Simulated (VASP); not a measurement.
# Bi2Se3 in VASP: single point with PBE+D4

Aim: the single point of Bi2Se3 with PBE+D4.

Everything below comes from runs of VASP 6.6.1. Logs are shortened: lines on timing, memory, paths and dates and some standing lists are left out, and cuts for length are marked.

### 1 The cell of the first run

The cell holds a slab with vacuum, 5 atoms: a = 4.180 Å, b = 4.180 Å, c = 28.680 Å, α = 90.00°, β = 90.00°, γ = 120.00°.

### 2 Single point, PBE+D4

File INCAR:

```
SYSTEM = Bi2Se3
  PREC = Accurate
  ENCUT = 400
  EDIFF = 1E-6
  ISMEAR = 0
  SIGMA = 0.04
  LREAL = .False.
  LASPH = .True.
  NELM = 120
  ALGO = Normal
  ISIF = 2
  LWAVE = .False.
  LCHARG = .True.
  LDIPOL = .True.
  IDIPOL = 3
  DIPOL = 0.5 0.5 0.614
  GGA = PE
  IVDW = 13
  LELF = .True.
  LVHAR = .True.
  LVACPOTAV = .True.
  NBANDS = 32
  GGA_COMPAT = .False.
  NELMDL = -8
```

File KPOINTS:

```
regular mesh
0
Gamma
  12 12 1
  0 0 0
```

File POSCAR:

```
Bi2Se3
1.0
    4.1798608472      0.0000000000      0.0000000000
   -2.0899304236      3.6198656779      0.0000000000
    0.0000000000      0.0000000000     28.6800000000
Se Bi
3 2
Direct
    0.0000000000      0.0000000000      0.4934591759
    0.3333333333      0.6666666667      0.6139900724
    0.6666666667      0.3333333333      0.7346257159
    0.6666666667      0.3333333333      0.5474202324
    0.0000000000      0.0000000000      0.6805947038
```

Potentials or basis: VASP PAW PBE potentials, release 64 (Se, Bi_d).

The run is started by

```bash
cat potpaw_PBE.64/Se/POTCAR potpaw_PBE.64/Bi_d/POTCAR > POTCAR
mpirun -np 1 vasp_std > vasp.out
```

OUTCAR:

```text
SYSTEM = Bi2Se3
   PREC = Accurate
   ENCUT = 400
   EDIFF = 1E-6
   ISMEAR = 0
   LREAL = .False.
   LASPH = .True.
   NELM = 120
   ISIF = 2
   GGA = PE
   IVDW = 13
   NELMDL = -8

 ion  position               nearest neighbor table
   1  0.000  0.000  0.493-   4 2.87   4 2.87   4 2.87
   2  0.333  0.667  0.614-   4 3.08   4 3.08   4 3.08   5 3.08   5 3.08   5 3.08
   3  0.667  0.333  0.735-   5 2.87   5 2.87   5 2.87
   4  0.667  0.333  0.547-   1 2.87   1 2.87   1 2.87   2 3.08   2 3.08   2 3.08
   5  0.000  0.000  0.681-   3 2.87   3 2.87   3 2.87   2 3.08   2 3.08   2 3.08

  LATTYP: Found a hexagonal cell.
 ALAT       =     4.1798608472
 C/A-ratio  =     6.8614724385

  Lattice vectors:

 A1 = (   4.1798608472,   0.0000000000,   0.0000000000)
 A2 = (  -2.0899304236,   3.6198656779,   0.0000000000)
 A3 = (   0.0000000000,   0.0000000000,  28.6800000000)

Analysis of symmetry for initial positions (statically):
=====================================================================
 Subroutine PRICEL returns:
 Original cell was already a primitive cell.

 Routine SETGRP: Setting up the symmetry group for a
 hexagonal supercell.

 Subroutine GETGRP returns: Found  6 space group operations
 (whereof  6 operations were pure point group operations)
 out of a pool of 24 trial point group operations.

The static configuration has the point symmetry C_3v.

Analysis of symmetry for dynamics (positions and initial velocities):
=====================================================================
 Subroutine PRICEL returns:
 Original cell was already a primitive cell.

 Routine SETGRP: Setting up the symmetry group for a
 hexagonal supercell.

 Subroutine GETGRP returns: Found  6 space group operations
 (whereof  6 operations were pure point group operations)
 out of a pool of 24 trial point group operations.

The dynamic configuration has the point symmetry C_3v.

 Subroutine INISYM returns: Found  6 space group operations
 (whereof  6 operations are pure point group operations),
 and found     1 'primitive' translations

----------------------------------------------------------------------------------------

                                     Primitive cell

  volume of cell :     433.9437

  direct lattice vectors                    reciprocal lattice vectors
     4.179860847  0.000000000  0.000000000     0.239242414  0.138126672  0.000000000
    -2.089930424  3.619865678  0.000000000     0.000000000  0.276253344  0.000000000
     0.000000000  0.000000000 28.680000000     0.000000000  0.000000000  0.034867503

  length of vectors
     4.179860847  4.179860847 28.680000000     0.276253344  0.276253344  0.034867503

  position of ions in fractional coordinates (direct lattice)
     0.000000000  0.000000000  0.493459176
     0.333333333  0.666666667  0.613990072
     0.666666667  0.333333333  0.734625716
     0.666666667  0.333333333  0.547420232
     0.000000000  0.000000000  0.680594704

  ion indices of the primitive-cell ions
   primitive index   ion index
                 1           1
                 2           2
                 3           3
                 4           4
                 5           5

----------------------------------------------------------------------------------------

 KPOINTS: regular mesh

Automatic generation of k-mesh.
 Grid dimensions read from file:
 generate k-points for:   12   12    1

 Generating k-lattice:

  Cartesian coordinates                     Fractional coordinates (reciprocal lattice)
     0.019936868  0.011510556  0.000000000     0.083333333  0.000000000  0.000000000
     0.000000000  0.023021112  0.000000000     0.000000000  0.083333333  0.000000000
     0.000000000  0.000000000  0.034867503     0.000000000  0.000000000  1.000000000

  Length of vectors
     0.023021112  0.023021112  0.034867503

  Shift w.r.t. Gamma in fractional coordinates (k-lattice)
     0.000000000  0.000000000  0.000000000

 Subroutine IBZKPT returns following result:
 ===========================================

 Found     19 irreducible k-points:

 Following reciprocal coordinates:
            Coordinates               Weight
  0.000000  0.000000  0.000000      1.000000
  0.083333 -0.000000  0.000000      6.000000
  0.166667 -0.000000  0.000000      6.000000
  0.250000  0.000000  0.000000      6.000000
  0.333333  0.000000  0.000000      6.000000
  0.416667 -0.000000  0.000000      6.000000
[... 11 lines left out ...]
  0.333333  0.250000  0.000000     12.000000
  0.333333  0.333333  0.000000      2.000000
   k-points           NKPTS =     19   k-points in BZ     NKDIM =     19   number of bands    NBANDS=     32
   number of dos      NEDOS =    301   number of ions     NIONS =      5
   total plane-waves  NPLWV = 150528
   dimension x,y,z NGX =    28 NGY =   28 NGZ =  192
   dimension x,y,z NGXF=    56 NGYF=   56 NGZF=  384
   ions per type =               3   2
   NGX,Y,Z   is equivalent  to a cutoff of  11.14, 11.14, 11.13 a.u.
   NGXF,Y,Z  is equivalent  to a cutoff of  22.27, 22.27, 22.26 a.u.
 SYSTEM =  Bi2Se3
   PREC   = accura    normal or accurate (medium, high low for compatibility)
   ISTART =      0    job   : 0-new  1-cont  2-samecut
   ICHARG =      2    charge: 1-file 2-atom 10-const
   ISPIN  =      1    spin polarized calculation?
   LNONCOLLINEAR =      F non collinear calculations
   LSORBIT =      F    spin-orbit coupling
   LASPH  =      T    aspherical Exc in radial PAW
   ENCUT  =  400.0 eV  29.40 Ry    5.42 a.u.   6.82  6.82 46.77*2*pi/ulx,y,z
   NELM   =    120;   NELMIN=  2; NELMDL= -8     # of ELM steps
   EDIFF  = 0.1E-05   stopping-criterion for ELM
   LREAL  =      F    real-space projection
   EDIFFG = 0.1E-04   stopping-criterion for IOM
   NSW    =      0    number of steps for IOM
   IBRION =     -1    ionic relax: 0-MD 1-quasi-New 2-CG
   NFREE  =      0    steps in history (QN), initial steepest desc. (CG)
   ISIF   =      2    stress and relaxation
   ISYM   =      2    0-nonsym 1-usesym 2-fastsym
   POTIM  = 0.5000    time-step for ionic-motion
   TEBEG  =    0.0;   TEEND  =   0.0 temperature during run
   PSTRESS=    0.0 pullay stress
   NELECT =      48.0000    total number of electrons
   NUPDOWN=      -1.0000    fix difference up-down
   EMIN   =  10.00;   EMAX   =-10.00  energy-range for DOS
   EFERMI =   0.00;   METHOD = LEGACY
   ISMEAR =     0;   SIGMA  =   0.04  broadening in eV -4-tet -1-fermi 0-gaus
   EFERMI_NEDOS =   21; number of points for ismear=-14 and -15
   IALGO  =     38    algorithm
   IMIX   =      4    mixing-type and parameters
     AMIX     =   0.40;   BMIX     =  1.00
     AMIX_MAG =   1.60;   BMIX_MAG =  1.00
  volume/ion in A,a.u.               =      86.79       585.68
  Fermi-wavevector in a.u.,A,eV,Ry     =   0.785858  1.485056  8.402589  0.617573
  Thomas-Fermi vector in A             =   1.890279
   LORBIT       =      0    0 simple, 1 ext, 2 COOP (PROOUT), +10 PAW based schemes
   GGA     = PE    functional components
   LHFCALC =     F    Hartree Fock is set to
   AEXX    =    0.0000 exact exchange contribution
   IVDW    =    13    specifies the selected vdW correction
   LEPSILON=     F    determine dielectric tensor
   LRPA    =     F    only Hartree local field effects (RPA)
 non-spin polarized calculation
 Gauss-broadening in eV      SIGMA  =   0.04
  energy-cutoff  :      400.00
  volume of cell :      433.94
 maximum number of plane-waves:      7929
 NGX is ok and might be reduce to    28
   NGX = 13   NGY = 13   NGZ = 93

 dipolmoment           0.000000      0.000000     -0.000707 electrons x Angstroem

 number of electron      47.9999994 magnetization

 dipolmoment           0.000000      0.000000      0.000061 electrons x Angstroem

 Free energy of the ion-electron system (eV)
  ---------------------------------------------------
  ext. energy  EPLUGINS =         0.00000000
  ---------------------------------------------------
  free energy    TOTEN  =       -20.21165465 eV

  energy without entropy =      -20.21165465  energy(sigma->0) =      -20.21165465

 E-fermi :  -2.3470     XC(G=0):  -3.5963

 val. band max:       -2.6194227441   @ k =   0.1667   0.0833   0.0000
 cond. band min:      -1.8193582393   @ k =   0.0000   0.0000   0.0000
 fundamental gap:      0.8000645049
 Fermi energy:        -2.3470396345

 k-point     1 :       0.0000    0.0000    0.0000
  band No.  band energies     occupation
      1     -25.1657      2.00000
      2     -25.1657      2.00000
      3     -25.1638      2.00000
      4     -25.1638      2.00000
      5     -25.1615      2.00000
      6     -25.1592      2.00000
[... 24 lines left out ...]
     31       2.8773      0.00000
     32       2.9216      0.00000

 k-point     2 :       0.0833   -0.0000    0.0000
  band No.  band energies     occupation
      1     -25.1666      2.00000
      2     -25.1645      2.00000
      3     -25.1642      2.00000
      4     -25.1622      2.00000
      5     -25.1605      2.00000
      6     -25.1583      2.00000
[... 24 lines left out ...]
     31       2.9779      0.00000
     32       2.9914      0.00000

 k-point     3 :       0.1667   -0.0000    0.0000
  band No.  band energies     occupation
      1     -25.1694      2.00000
      2     -25.1669      2.00000
      3     -25.1602      2.00000
      4     -25.1582      2.00000
      5     -25.1580      2.00000
      6     -25.1559      2.00000
[... 24 lines left out ...]
     31       3.0924      0.00000
     32       3.2134      0.00000

 k-point     4 :       0.2500    0.0000    0.0000
  band No.  band energies     occupation
      1     -25.1739      2.00000
      2     -25.1706      2.00000
      3     -25.1586      2.00000
      4     -25.1564      2.00000
      5     -25.1542      2.00000
      6     -25.1539      2.00000
[... 479 lines left out ...]
     31       3.7058      0.00000
     32       3.7694      0.00000

 k-point    18 :       0.3333    0.2500    0.0000
  band No.  band energies     occupation
      1     -25.1741      2.00000
      2     -25.1715      2.00000
      3     -25.1642      2.00000
      4     -25.1565      2.00000
      5     -25.1549      2.00000
      6     -25.1520      2.00000
[... 24 lines left out ...]
     31       3.6046      0.00000
     32       4.6984      0.00000

 k-point    19 :       0.3333    0.3333    0.0000
  band No.  band energies     occupation
      1     -25.1706      2.00000
      2     -25.1701      2.00000
      3     -25.1679      2.00000
      4     -25.1576      2.00000
      5     -25.1503      2.00000
      6     -25.1499      2.00000
[... 24 lines left out ...]
     31       4.5928      0.00000
     32       4.5950      0.00000

------------------------ aborting loop because EDIFF is reached ----------------------------------------

  DFT-D4 for vdW energy calculation

  Edisp (eV):   -1.77362

  FORCE on cell =-STRESS in cart. coord.  units (eV):
  Direction    XX          YY          ZZ          XY          YZ          ZX
  --------------------------------------------------------------------------------------
  -------------------------------------------------------------------------------------
  Total      -1.10697    -1.10697     0.01015    -0.00000     0.00000    -0.00000
  in kB      -4.08709    -4.08709     0.03749    -0.00000     0.00000    -0.00000
  external pressure =       -2.71 kB  Pullay stress =        0.00 kB

 VOLUME and BASIS-vectors are now :
 -----------------------------------------------------------------------------
  energy-cutoff  :      400.00
  volume of cell :      433.94
      direct lattice vectors                 reciprocal lattice vectors
     4.179860847  0.000000000  0.000000000     0.239242414  0.138126672  0.000000000
    -2.089930424  3.619865678  0.000000000     0.000000000  0.276253344  0.000000000
     0.000000000  0.000000000 28.680000000     0.000000000  0.000000000  0.034867503

 POSITION                                       TOTAL-FORCE (eV/Angst)
 -----------------------------------------------------------------------------------
      0.00000      0.00000     14.15241         0.000000      0.000000     -0.019971
     -0.00000      2.41324     17.60924         0.000000     -0.000000      0.004482
      2.08993      1.20662     21.06907         0.000000     -0.000000      0.007640
      2.08993      1.20662     15.70001        -0.000000     -0.000000      0.011303
      0.00000      0.00000     19.51946        -0.000000      0.000000     -0.003454
 -----------------------------------------------------------------------------------
    total drift:                                0.000000     -0.000000     -0.000187

  FREE ENERGIE OF THE ION-ELECTRON SYSTEM (eV)
  ---------------------------------------------------
  free  energy   TOTEN  =       -21.9852750567 eV

  energy  without entropy=      -21.9852750567  energy(sigma->0) =      -21.98527506

 vacuum level on the upper side and lower side of the slab         3.387         3.386
```

Run time: 4.4 min. Hardware: 1 thread of Intel Xeon 8481C, shared host; peak memory 0.47 GiB.

What came out:

| Item | Value |
| --- | --- |
| Free energy | -21.9853 eV |
| Largest force | 0.020 eV/Å |
| Band gap on the k mesh | 0.80 eV (least direct gap 1.23 eV) |
| Dispersion energy per atom | -0.355 eV |

Forces in eV/Å, atoms in the order of the input:
```
Se   0.000  0.000 -0.020
Se   0.000  0.000  0.004
Se   0.000  0.000  0.008
Bi   0.000  0.000  0.011
Bi   0.000  0.000 -0.003
```

Caveat: spin-orbit coupling is left out, which moves the levels of the heavy elements.
